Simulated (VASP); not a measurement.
# TeS in VASP: single point with PBEsol

Aim: the single point of TeS with PBEsol.

Everything below comes from runs of VASP 6.6.1. Logs are shortened: lines on timing, memory, paths and dates and some standing lists are left out, and cuts for length are marked.

### 1 The cell of the first run

The cell holds a sublattice, 2 atoms: a = 4.474 Å, b = 4.474 Å, c = 6.351 Å, α = 90.00°, β = 90.00°, γ = 90.00°.

### 2 Single point, PBEsol, collinear spin

File INCAR:

```
ALGO = Normal
EDIFF = 1E-6
ENCUT = 400
GGA = PS
GGA_COMPAT = F
ISIF = 2
ISMEAR = 0
ISPIN = 2
LASPH = T
LCHARG = F
LORBIT = 11
LREAL = F
LWAVE = F
MAGMOM = 1 1
NBANDS = 17
NELM = 200
PREC = Accurate
SIGMA = 0.1
```

File KPOINTS:

```
k-points
0
Gamma
  6 6 6
```

File POSCAR:

```
TeS
1.0
    4.4744940000      0.0000000000      0.0000000000
    0.0000000000      4.4744940000      0.0000000000
    0.0000000000      0.0000000000      6.3508530000
Te S
1 1
Direct
    0.5000000000      0.5000000000      0.0000000000
    0.0000000000      0.0000000000      0.5000000000
```

Potentials or basis: VASP PAW PBE potentials, release 64 (Te, S).

Started as:

```
$ cat potpaw_PBE.64/Te/POTCAR potpaw_PBE.64/S/POTCAR > POTCAR
$ mpirun -np 1 vasp_std > vasp.out
```

OUTCAR:

```text
EDIFF = 1E-6
   ENCUT = 400
   GGA = PS
   ISIF = 2
   ISMEAR = 0
   ISPIN = 2
   LASPH = T
   LORBIT = 11
   LREAL = F
   NELM = 200
   PREC = Accurate

 ion  position               nearest neighbor table
   1  0.500  0.500  0.000-
   2  0.000  0.000  0.500-

  LATTYP: Found a simple tetragonal cell.
 ALAT       =     4.4744940000
 C/A-ratio  =     1.4193455171

  Lattice vectors:

 A1 = (   4.4744940000,   0.0000000000,   0.0000000000)
 A2 = (   0.0000000000,   4.4744940000,   0.0000000000)
 A3 = (   0.0000000000,   0.0000000000,   6.3508530000)

Analysis of symmetry for initial positions (statically):
=====================================================================
 Subroutine PRICEL returns:
 Original cell was already a primitive cell.

 Routine SETGRP: Setting up the symmetry group for a
 simple tetragonal supercell.

 Subroutine GETGRP returns: Found 16 space group operations
 (whereof 16 operations were pure point group operations)
 out of a pool of 16 trial point group operations.

The static configuration has the point symmetry D_4h.

Analysis of symmetry for dynamics (positions and initial velocities):
=====================================================================
 Subroutine PRICEL returns:
 Original cell was already a primitive cell.

 Routine SETGRP: Setting up the symmetry group for a
 simple tetragonal supercell.

 Subroutine GETGRP returns: Found 16 space group operations
 (whereof 16 operations were pure point group operations)
 out of a pool of 16 trial point group operations.

The dynamic configuration has the point symmetry D_4h.

Analysis of structural, dynamic, and magnetic symmetry:
=====================================================================
 Subroutine PRICEL returns:
 Original cell was already a primitive cell.

 Routine SETGRP: Setting up the symmetry group for a
 simple tetragonal supercell.

 Subroutine GETGRP returns: Found 16 space group operations
 (whereof 16 operations were pure point group operations)
 out of a pool of 16 trial point group operations.

The overall configuration has the point symmetry D_4h.

 Subroutine INISYM returns: Found 16 space group operations
 (whereof 16 operations are pure point group operations),
 and found     1 'primitive' translations

----------------------------------------------------------------------------------------

                                     Primitive cell

  volume of cell :     127.1510

  direct lattice vectors                    reciprocal lattice vectors
     4.474494000  0.000000000  0.000000000     0.223488958  0.000000000  0.000000000
     0.000000000  4.474494000  0.000000000     0.000000000  0.223488958  0.000000000
     0.000000000  0.000000000  6.350853000     0.000000000  0.000000000  0.157459163

  length of vectors
     4.474494000  4.474494000  6.350853000     0.223488958  0.223488958  0.157459163

  position of ions in fractional coordinates (direct lattice)
     0.500000000  0.500000000  0.000000000
     0.000000000  0.000000000  0.500000000

  ion indices of the primitive-cell ions
   primitive index   ion index
                 1           1
                 2           2

----------------------------------------------------------------------------------------

 KPOINTS: k-points

Automatic generation of k-mesh.
 Grid dimensions read from file:
 generate k-points for:    6    6    6

 Generating k-lattice:

  Cartesian coordinates                     Fractional coordinates (reciprocal lattice)
     0.037248160  0.000000000  0.000000000     0.166666667  0.000000000  0.000000000
     0.000000000  0.037248160  0.000000000     0.000000000  0.166666667  0.000000000
     0.000000000  0.000000000  0.026243194     0.000000000  0.000000000  0.166666667

  Length of vectors
     0.037248160  0.037248160  0.026243194

  Shift w.r.t. Gamma in fractional coordinates (k-lattice)
     0.000000000  0.000000000  0.000000000

 Subroutine IBZKPT returns following result:
 ===========================================

 Found     40 irreducible k-points:

 Following reciprocal coordinates:
            Coordinates               Weight
  0.000000  0.000000  0.000000      1.000000
  0.166667  0.000000  0.000000      4.000000
  0.333333  0.000000  0.000000      4.000000
  0.500000  0.000000  0.000000      2.000000
  0.166667  0.166667  0.000000      4.000000
  0.333333  0.166667  0.000000      8.000000
[... 16 lines left out ...]
  0.333333  0.000000  0.333333      8.000000
  0.500000  0.000000  0.333333      4.000000
 [... further k-points ...]
   k-points           NKPTS =     40   k-points in BZ     NKDIM =     40   number of bands    NBANDS=     17
   number of dos      NEDOS =    301   number of ions     NIONS =      2
   total plane-waves  NPLWV =  37800
   dimension x,y,z NGX =    30 NGY =   30 NGZ =   42
   dimension x,y,z NGXF=    60 NGYF=   60 NGZF=   84
   ions per type =               1   1
   NGX,Y,Z   is equivalent  to a cutoff of  11.15, 11.15, 10.99 a.u.
   NGXF,Y,Z  is equivalent  to a cutoff of  22.29, 22.29, 21.99 a.u.
 SYSTEM =  unknown system
   PREC   = accura    normal or accurate (medium, high low for compatibility)
   ISTART =      0    job   : 0-new  1-cont  2-samecut
   ICHARG =      2    charge: 1-file 2-atom 10-const
   ISPIN  =      2    spin polarized calculation?
   LNONCOLLINEAR =      F non collinear calculations
   LSORBIT =      F    spin-orbit coupling
   LASPH  =      T    aspherical Exc in radial PAW
   ENCUT  =  400.0 eV  29.40 Ry    5.42 a.u.   7.30  7.30 10.36*2*pi/ulx,y,z
   NELM   =    200;   NELMIN=  2; NELMDL= -5     # of ELM steps
   EDIFF  = 0.1E-05   stopping-criterion for ELM
   LREAL  =      F    real-space projection
   EDIFFG = 0.1E-04   stopping-criterion for IOM
   NSW    =      0    number of steps for IOM
   IBRION =     -1    ionic relax: 0-MD 1-quasi-New 2-CG
   NFREE  =      0    steps in history (QN), initial steepest desc. (CG)
   ISIF   =      2    stress and relaxation
   ISYM   =      2    0-nonsym 1-usesym 2-fastsym
   POTIM  = 0.5000    time-step for ionic-motion
   TEBEG  =    0.0;   TEEND  =   0.0 temperature during run
   PSTRESS=    0.0 pullay stress
   NELECT =      12.0000    total number of electrons
   NUPDOWN=      -1.0000    fix difference up-down
   EMIN   =  10.00;   EMAX   =-10.00  energy-range for DOS
   EFERMI =   0.00;   METHOD = LEGACY
   ISMEAR =     0;   SIGMA  =   0.10  broadening in eV -4-tet -1-fermi 0-gaus
   EFERMI_NEDOS =   21; number of points for ismear=-14 and -15
   IALGO  =     38    algorithm
   IMIX   =      4    mixing-type and parameters
     AMIX     =   0.40;   BMIX     =  1.00
     AMIX_MAG =   1.60;   BMIX_MAG =  1.00
  volume/ion in A,a.u.               =      63.58       429.03
  Fermi-wavevector in a.u.,A,eV,Ry     =   0.745353  1.408513  7.558729  0.555551
  Thomas-Fermi vector in A             =   1.840920
   LORBIT       =     11    0 simple, 1 ext, 2 COOP (PROOUT), +10 PAW based schemes
   GGA     = PS    functional components
   LHFCALC =     F    Hartree Fock is set to
   AEXX    =    0.0000 exact exchange contribution
   IVDW    =     0    specifies the selected vdW correction
   LEPSILON=     F    determine dielectric tensor
   LRPA    =     F    only Hartree local field effects (RPA)
 spin polarized calculation
 Gauss-broadening in eV      SIGMA  =   0.10
  energy-cutoff  :      400.00
  volume of cell :      127.15
 maximum number of plane-waves:      2348
 NGX is ok and might be reduce to    30

 number of electron      12.0000001 magnetization       3.9995837

 Free energy of the ion-electron system (eV)
  ---------------------------------------------------
  ext. energy  EPLUGINS =         0.00000000
  ---------------------------------------------------
  free energy    TOTEN  =        -2.79828919 eV

  energy without entropy =       -2.78790066  energy(sigma->0) =       -2.79309493

 E-fermi :  -1.5759     XC(G=0):  -6.1526

 val. band max:       -1.5760069969   @ k =   0.3333   0.3333   0.5000
 cond. band min:      -1.5604425566   @ k =   0.5000   0.3333   0.5000
 fundamental gap:      0.0155644403
 Fermi energy:        -1.5758933235

 spin component 1

 k-point     1 :       0.0000    0.0000    0.0000
  band No.  band energies     occupation
      1     -13.3439      1.00000
      2     -11.9738      1.00000
      3      -3.5686      1.00000
      4      -2.8553      1.00000
      5      -2.8553      1.00000
      6      -2.1062      1.00000
[... 9 lines left out ...]
     16       9.4441      0.00000
     17       9.5112      0.00000

 k-point     2 :       0.1667    0.0000    0.0000
  band No.  band energies     occupation
      1     -13.3282      1.00000
      2     -11.9450      1.00000
      3      -3.4734      1.00000
      4      -3.0138      1.00000
      5      -2.8252      1.00000
      6      -2.2968      1.00000
[... 9 lines left out ...]
     16       8.6644      0.00000
     17       9.3073      0.00000

 k-point     3 :       0.3333    0.0000    0.0000
  band No.  band energies     occupation
      1     -13.2963      1.00000
      2     -11.8854      1.00000
      3      -3.2891      1.00000
      4      -3.2253      1.00000
      5      -2.9838      1.00000
      6      -2.7633      1.00000
[... 392 lines left out ...]
 k-point    23 :       0.3333    0.0000    0.3333
  band No.  band energies     occupation
      1     -13.2927      1.00000
      2     -11.8874      1.00000
      3      -3.5732      1.00000
      4      -3.4030      1.00000
      5      -2.7489      1.00000
      6      -2.5956      1.00000
[... 9 lines left out ...]
     16       7.6789      0.00000
     17       9.4788      0.00000

 k-point    24 :       0.5000    0.0000    0.3333
  band No.  band energies     occupation
      1     -13.2790      1.00000
      2     -11.8514      1.00000
      3      -3.6914      1.00000
      4      -3.6224      1.00000
      5      -2.7288      1.00000
      6      -2.5588      1.00000
[... 9 lines left out ...]
     16       7.5054      0.00000
     17      10.2390      0.00000

 [... further k-points ...]

 spin component 2

 k-point     1 :       0.0000    0.0000    0.0000
  band No.  band energies     occupation
      1     -11.5648      1.00000
      2     -10.5817      1.00000
      3      -2.2063      1.00000
      4      -1.2060      0.00000
      5      -1.2060      0.00000
      6      -0.5119      0.00000
[... 9 lines left out ...]
     16      10.3659      0.00000
     17      10.6085      0.00000

 k-point     2 :       0.1667    0.0000    0.0000
  band No.  band energies     occupation
      1     -11.5426      1.00000
      2     -10.5543      1.00000
      3      -2.0950      1.00000
      4      -1.4315      0.02055
      5      -1.1608      0.00000
      6      -0.8623      0.00000
[... 9 lines left out ...]
     16       9.6745      0.00000
     17      10.2626      0.00000

 k-point     3 :       0.3333    0.0000    0.0000
  band No.  band energies     occupation
      1     -11.4977      1.00000
      2     -10.4977      1.00000
      3      -1.8446      0.99993
      4      -1.7958      0.99906
      5      -1.5786      0.51551
      6      -1.0638      0.00000
[... 392 lines left out ...]
 k-point    23 :       0.3333    0.0000    0.3333
  band No.  band energies     occupation
      1     -11.4907      1.00000
      2     -10.5027      1.00000
      3      -2.2303      1.00000
      4      -1.9852      1.00000
      5      -1.1008      0.00000
      6      -1.0367      0.00000
[... 9 lines left out ...]
     16       8.6106      0.00000
     17      10.2596      0.00000

 k-point    24 :       0.5000    0.0000    0.3333
  band No.  band energies     occupation
      1     -11.4729      1.00000
      2     -10.4645      1.00000
      3      -2.4197      1.00000
      4      -2.1906      1.00000
      5      -1.0223      0.00000
      6      -1.0071      0.00000
[... 9 lines left out ...]
     16       8.3717      0.00000
     17      10.7779      0.00000

 [... further k-points ...]
[... 5 lines left out ...]
  --------------------------------------------------------------------------------------
  -------------------------------------------------------------------------------------
  Total       -1.9961530     -1.9961530     -2.0912337      0.0000000      0.0000000      0.0000000
  in kB      -25.1526935    -25.1526935    -26.3507646      0.0000000      0.0000000      0.0000000
  external PRESSURE =     -25.5520505 kB  Pullay stress =       0.0000000 kB

 VOLUME and BASIS-vectors are now :
 -----------------------------------------------------------------------------
  energy-cutoff  :      400.00
  volume of cell :      127.15
      direct lattice vectors                 reciprocal lattice vectors
     4.474494000  0.000000000  0.000000000     0.223488958  0.000000000  0.000000000
     0.000000000  4.474494000  0.000000000     0.000000000  0.223488958  0.000000000
     0.000000000  0.000000000  6.350853000     0.000000000  0.000000000  0.157459163

 POSITION                                       TOTAL-FORCE (eV/Angst)
 -----------------------------------------------------------------------------------
      2.23725      2.23725      0.00000         0.000000      0.000000      0.000000
      0.00000      0.00000      3.17543         0.000000      0.000000      0.000000
 -----------------------------------------------------------------------------------
    total drift:                                0.000000      0.000000      0.000000

  FREE ENERGIE OF THE ION-ELECTRON SYSTEM (eV)
  ---------------------------------------------------
  free  energy   TOTEN  =        -2.7982891881 eV

  energy  without entropy=       -2.7879006650  energy(sigma->0) =       -2.79309493

 total charge

# of ion       s       p       d       tot
------------------------------------------
    1        1.428   1.746   0.001   3.175
    2        1.393   2.069   0.000   3.463
--------------------------------------------------
tot          2.821   3.815   0.001   6.638

 magnetization (x)

# of ion       s       p       d       tot
------------------------------------------
    1        0.020   1.092   0.001   1.113
    2        0.023   1.079   0.000   1.103
--------------------------------------------------
tot          0.043   2.172   0.001   2.215
```

Run time: 3.9 min. Hardware: 1 thread of Intel Xeon 8481C, shared host; peak memory 0.26 GiB.

Results:

- Free energy: -2.7983 eV
- Pressure: -2.6 GPa
- Band gap on the k mesh: zero (filled and empty bands overlap)
- Net moment: 4.00 μB per cell
- Site moments: Te +1.11; S +1.10 μB
- Valence electrons inside the program's atomic spheres: Te 3.17; S 3.46

Caveat: the PAW data sets were made with another functional, which shifts forces and pressure a little; spin-orbit coupling is left out, which moves the levels of the heavy elements.
